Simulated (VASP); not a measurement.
A run of VASP 6.6.1 is set up as follows.

The input INCAR:

```
ALGO = Normal ; EDIFF = 1E-7
EDIFFG = -0.005 ; ENCUT = 600
GGA = PE ; GGA_COMPAT = False
IBRION = 2 ; ISIF = 3
ISMEAR = -1 ; LASPH = True
LCHARG = False ; LREAL = False
LWAVE = False ; NELM = 120
NELMIN = 4 ; NSW = 60
PREC = Accurate ; SIGMA = 0.08
```

Contents of KPOINTS:

```
k-points
0
Gamma
  17 17 17
```

File POSCAR:

```
TiN
1.0
    0.0000000000      2.1544346900      2.1544346900
    2.1544346900      0.0000000000      2.1544346900
    2.1544346900      2.1544346900      0.0000000000
Ti N
1 1
Direct
    0.0000000000      0.0000000000      0.0000000000
    0.5000000000      0.5000000000      0.5000000000
```

Potentials or basis: VASP PAW PBE potentials, release 64 (Ti_sv, N).

Run with:

```bash
$ cat potpaw_PBE.64/Ti_sv/POTCAR potpaw_PBE.64/N/POTCAR > POTCAR
$ mpirun -np 1 vasp_std > vasp.out
```

(1) Estimate the space group after relaxing (to 0.1 Å).

(2) Estimate the relaxed volume.

## Answers

(1) Fm-3m (No. 225).

(2) 9.59 Å³/atom.

Caveat: an odd number of electrons without spin polarisation forces a metal; a magnetic or distorted state may lie lower.

Time and hardware: the PBE cell relaxation behind this (2 atoms in its input) took 4 min of wall time on one MPI rank of Intel Xeon 8481C. The host was shared with other jobs.
